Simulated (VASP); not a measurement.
# AlN: single point with PBE+D3(BJ)

AlN, a slab with vacuum:

```
CELL_PARAMETERS angstrom
3.12143 0.00000 0.00000
-1.56072 2.70324 0.00000
0.00000 0.00000 17.50000
ATOMIC_POSITIONS crystal
Al 0.33333 0.66667 0.25714
Al 0.66667 0.33333 0.50571
N 0.66667 0.33333 0.25714
N 0.33333 0.66667 0.50571
```

This cell differs from its parent crystal: layers slid over each other.

| Quantity | Value |
| --- | --- |
| Program | VASP 6.6.1 |
| Task | single point |
| Functional | PBE |
| Dispersion | D3(BJ) |
| Potentials or basis | VASP PAW PBE potentials, release 64 (Al, N) |
| Cutoff | 520 eV |
| k mesh | 9 × 9 × 1 |
| Occupations | gaussian, width 0.05 eV |
| Spin | no spin polarisation |
| Dipole correction | yes |
| Further INCAR settings | ALGO = Normal; EDIFF = 1e-06; NBANDS = 16; NELMDL = -8 |

```json
{"Largest force": "0.112 eV/Å", "Band gap on the k mesh": "2.56 eV (least direct gap 3.26 eV)", "Dispersion energy per atom": "-0.117 eV"}
```

Forces on the atoms (eV/Å):
```
Al   0.000  0.000  0.112
Al   0.000  0.000 -0.112
N    0.000  0.000  0.006
N    0.000  0.000 -0.006
```

Levels at points of the mesh, in eV from the valence-band top:
```
           k point  band 4  band 5  band 6  band 7  band 8  band 9  band 10  band 11  band 12  band 13
(0.00, 0.00, 0.00)   -2.00   -0.70   -0.70   -0.70   -0.70    2.56     3.66     4.98     5.89     6.29
```

It took 58 s on 1 thread of Intel Xeon 8481C, with other jobs on the host, peak memory 0.27 GiB.

Caveat: the cell differs from its parent crystal (layers slid over each other).
